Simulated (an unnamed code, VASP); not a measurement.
# One calculation of Ir, two programs

```
Ir
1.0
     0.00000    1.90609    1.90609
     1.90609    0.00000    1.90609
     1.90609    1.90609    0.00000
Ir
1
Direct
  0.00000 0.00000 0.00000
```

Alike in both runs: task single point; functional LDA; k mesh 11 × 11 × 11; occupations fermi-dirac, width 0.1 eV; no spin polarisation.

|  | VASP | unnamed code |
| --- | --- | --- |
| version | VASP 6.6.1 | unnamed code |
| potentials or method | VASP PAW LDA potentials, release 64 (Ir), cutoff 520 eV | plane waves (420 eV) with PAW, scalar-relativistic |
| valence electrons in the cell | 9 | 17 |

```tsv
	VASP	unnamed code	unnamed code less VASP
pressure (GPa)	3.1	0.5	-2.60
```

LDA's correlation is that of Perdew and Zunger in VASP and of Perdew and Wang (1992) in the unnamed code. VASP's potentials hold 9 valence electrons a cell and the unnamed code's 17, so a difference there can come from the potentials and not from the codes.

Spin-orbit coupling is off throughout.

Run times:

- unnamed code: 0.55 s of wall time on 2 threads of an Arm Neoverse V2, started by `dft run input.yaml --threads 2 --pin off --max-ram 5120MiB --backend cpu --events-out ev --progress --plain --runs-dir out`.

Each run was timed once on a host shared with other jobs, which can slow it. A run may also have computed things that aren't shown. The unnamed code was a development build.
